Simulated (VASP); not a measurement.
Write the native input for VASP 6.6.1 that does the following.

```yaml
Task: single point
Functional: r2SCANh
Potentials_or_basis: VASP PAW PBE potentials, release 64 (Sn_d, Se)
Cutoff: 440 eV
k_mesh: 6 × 6 × 4
Occupations: gaussian, width 0.01 eV
Spin: no spin polarisation
Dipole_correction: no
Grid_for_exact_exchange_PRECFOCK: Normal
Further_INCAR_settings: ALGO = Normal; EDIFF = 1e-06; NBANDS = 20
Share_of_exact_exchange: 0.1
```

SnSe2:

```xyz
3
Lattice="3.8251 0.0000 0.0000 -1.9126 3.3127 0.0000 0.0000 0.0000 6.2271" Properties=species:S:1:pos:R:3 pbc="T T T"
Sn    0.0000    0.0000    0.0000
Se    0.0000    2.2085    1.5759
Se    1.9126    1.1042    4.6511
```

These files were run (other wordings do the same):

POSCAR

```
SnSe2
1.0
    3.8251491972      0.0000000000      0.0000000000
   -1.9125745986      3.3126763781      0.0000000000
    0.0000000000      0.0000000000      6.2270814759
Sn Se
1 2
Direct
    0.0000000000      0.0000000000      0.0000000000
    0.3333333333      0.6666666667      0.2530781097
    0.6666666667      0.3333333333      0.7469218903
```

INCAR.step1

```
PREC     = Accurate       # precision mode
ENCUT    = 440            # plane-wave cutoff, eV
EDIFF    = 1E-5           # SCF threshold, eV
ISMEAR   = 0              # smearing method
SIGMA    = 0.01           # smearing width, eV
LREAL    = F              # projectors in reciprocal space
LASPH    = T              # aspherical terms in the spheres
NELM     = 120            # most SCF steps
ALGO     = Normal         # electronic algorithm
ISIF     = 2              # what is computed and relaxed
LWAVE    = T              # write WAVECAR
LCHARG   = F              # write CHGCAR
GGA      = PE             # functional
NBANDS   = 20             # bands
GGA_COMPAT= F            
KPAR     = 4
```

INCAR.step2

```
PREC     = Accurate       # precision mode
ENCUT    = 440            # plane-wave cutoff, eV
EDIFF    = 1E-6           # SCF threshold, eV
ISMEAR   = 0              # smearing method
SIGMA    = 0.01           # smearing width, eV
LREAL    = F              # projectors in reciprocal space
LASPH    = T              # aspherical terms in the spheres
NELM     = 120            # most SCF steps
ALGO     = Normal         # electronic algorithm
ISIF     = 2              # what is computed and relaxed
LWAVE    = F              # write WAVECAR
LCHARG   = F              # write CHGCAR
METAGGA  = R2SCAN         # meta-GGA
LHFCALC  = T              # exact exchange
AEXX     = 0.1            # exact-exchange fraction
LMIXTAU  = T            
PRECFOCK = Normal       
ISTART   = 1            
NBANDS   = 20             # bands
GGA_COMPAT= F            
KPAR     = 4
```

KPOINTS

```
regular mesh
0
Gamma
  6 6 4
```

Potentials or basis: VASP PAW PBE potentials, release 64 (Sn_d, Se).

The run is started by

```bash
$ cat potpaw_PBE.64/Sn_d/POTCAR potpaw_PBE.64/Se/POTCAR > POTCAR
$ cp INCAR.step1 INCAR
$ mpirun -np 4 vasp_std > vasp.out
$ cp INCAR.step2 INCAR
$ mpirun -np 4 vasp_std > vasp.out
```

It gave:

The pressure is 0.1 GPa. The largest force is 0.173 eV/Å. The band gap on the k mesh is 1.54 eV (least direct gap 2.00 eV).

Caveat: the PAW data sets were made with another functional, which shifts forces and pressure a little; spin-orbit coupling is left out, which moves the levels of the heavy elements.

Wall time 11 min on 4 MPI ranks on Intel(R) Xeon(R) 6975P-C (Granite Rapids), with other jobs on the host, peak memory 0.23 GiB a rank.
